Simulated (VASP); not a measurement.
Input of a VASP 6.6.1 run:

POSCAR

```
In2O3
1.0
   -5.0585000000      5.0585000000      5.0585000000
    5.0585000000     -5.0585000000      5.0585000000
    5.0585000000      5.0585000000     -5.0585000000
In O
16 24
Direct
    0.5000000000      0.5000000000      0.5000000000
    0.5000000000      0.0000000000      0.0000000000
    0.0000000000      0.5000000000      0.0000000000
    0.0000000000      0.0000000000      0.5000000000
    0.2500000000      0.7160913666      0.4660913666
    0.7500000000      0.7839086334      0.0339086334
    0.4660913666      0.2500000000      0.7160913666
    0.0339086334      0.7500000000      0.7839086334
    0.7160913666      0.4660913666      0.2500000000
    0.7839086334      0.0339086334      0.7500000000
    0.7500000000      0.2839086334      0.5339086334
    0.2500000000      0.2160913666      0.9660913666
    0.5339086334      0.7500000000      0.2839086334
    0.9660913666      0.2500000000      0.2160913666
    0.2839086334      0.5339086334      0.7500000000
    0.2160913666      0.9660913666      0.2500000000
    0.5366063581      0.7723734419      0.5451460551
    0.7272273868      0.9914603030      0.9548539449
    0.9633936419      0.5085396970      0.2357670838
    0.7727726132      0.7276265581      0.2642329162
    0.5451460551      0.5366063581      0.7723734419
    0.9548539449      0.7272273868      0.9914603030
    0.2357670838      0.9633936419      0.5085396970
    0.2642329162      0.7727726132      0.7276265581
    0.7723734419      0.5451460551      0.5366063581
    0.9914603030      0.9548539449      0.7272273868
    0.5085396970      0.2357670838      0.9633936419
    0.7276265581      0.2642329162      0.7727726132
    0.4633936419      0.2276265581      0.4548539449
    0.2727726132      0.0085396970      0.0451460551
    0.0366063581      0.4914603030      0.7642329162
    0.2272273868      0.2723734419      0.7357670838
    0.4548539449      0.4633936419      0.2276265581
    0.0451460551      0.2727726132      0.0085396970
    0.7642329162      0.0366063581      0.4914603030
    0.7357670838      0.2272273868      0.2723734419
    0.2276265581      0.4548539449      0.4633936419
    0.0085396970      0.0451460551      0.2727726132
    0.4914603030      0.7642329162      0.0366063581
    0.2723734419      0.7357670838      0.2272273868
```

File INCAR.step1:

```
  PREC = Accurate
  ENCUT = 520
  ISMEAR = 0
  SIGMA = 0.01
  LREAL = Auto
  LASPH = True
  NELM = 80
  NBANDS = 202
  GGA = PE
  ALGO = Normal
  EDIFF = 1E-4
  LWAVE = True
  LCHARG = False
```

The input INCAR.step2:

```
  PREC = Accurate
  ENCUT = 520
  EDIFF = 1E-7
  ISMEAR = 0
  SIGMA = 0.01
  LREAL = Auto
  LASPH = True
  NELM = 80
  ALGO = Normal
  ISIF = 2
  LWAVE = False
  LCHARG = False
  METAGGA = R2SCAN
  LMIXTAU = True
  NBANDS = 202
  ISTART = 1
```

KPOINTS

```
regular mesh
0
Gamma
  2 2 2
```

Potentials or basis: VASP PAW PBE potentials, release 64 (In_d, O).

Command:

```console
$ cat potpaw_PBE.64/In_d/POTCAR potpaw_PBE.64/O/POTCAR > POTCAR
$ cp INCAR.step1 INCAR
$ mpirun -np 1 vasp_std > vasp.out
$ cp INCAR.step2 INCAR
$ mpirun -np 1 vasp_std > vasp.out
```

Question: Estimate the pressure.

Answer: 3.2 GPa.

Question: Estimate the largest force.

Answer: 0.024 eV/Å.

Question: Estimate the band gap on the k mesh.

Answer: 1.73 eV.

Forces on the atoms (eV/Å):
```
In   0.000  0.000  0.000
In   0.000  0.000  0.000
In   0.000  0.000  0.000
In   0.000  0.000  0.000
In   0.024  0.000  0.000
In  -0.024  0.000  0.000
In   0.000  0.024  0.000
In   0.000 -0.024  0.000
In   0.000  0.000  0.024
In   0.000  0.000 -0.024
In  -0.024  0.000  0.000
In   0.024  0.000  0.000
In   0.000 -0.024  0.000
In   0.000  0.024  0.000
In   0.000  0.000 -0.024
In   0.000  0.000  0.024
O    0.018  0.015 -0.005
O   -0.018 -0.015 -0.005
O    0.018 -0.015  0.005
O   -0.018  0.015  0.005
O   -0.005  0.018  0.015
O   -0.005 -0.018 -0.015
O    0.005  0.018 -0.015
O    0.005 -0.018  0.015
O    0.015 -0.005  0.018
O   -0.015 -0.005 -0.018
O   -0.015  0.005  0.018
O    0.015  0.005 -0.018
O   -0.018 -0.015  0.005
O    0.018  0.015  0.005
O   -0.018  0.015 -0.005
O    0.018 -0.015 -0.005
O    0.005 -0.018 -0.015
O    0.005  0.018  0.015
O   -0.005 -0.018  0.015
O   -0.005  0.018 -0.015
O   -0.015  0.005 -0.018
O    0.015  0.005  0.018
O    0.015 -0.005 -0.018
O   -0.015 -0.005  0.018
```

Caveat: the k points lie up to 0.44 Å⁻¹ apart; the PAW data sets were made with another functional, which shifts forces and pressure a little; spin-orbit coupling is left out, which moves the levels of the heavy elements. r2SCAN opens gaps a little over a GGA but as a rule still falls short of measured ones.

The r2SCAN single point behind this (40 atoms in its input) took 66 min (wall time) on one MPI rank of Intel Xeon Platinum 8488C (Sapphire Rapids). The host was shared with other jobs, which can slow a run.
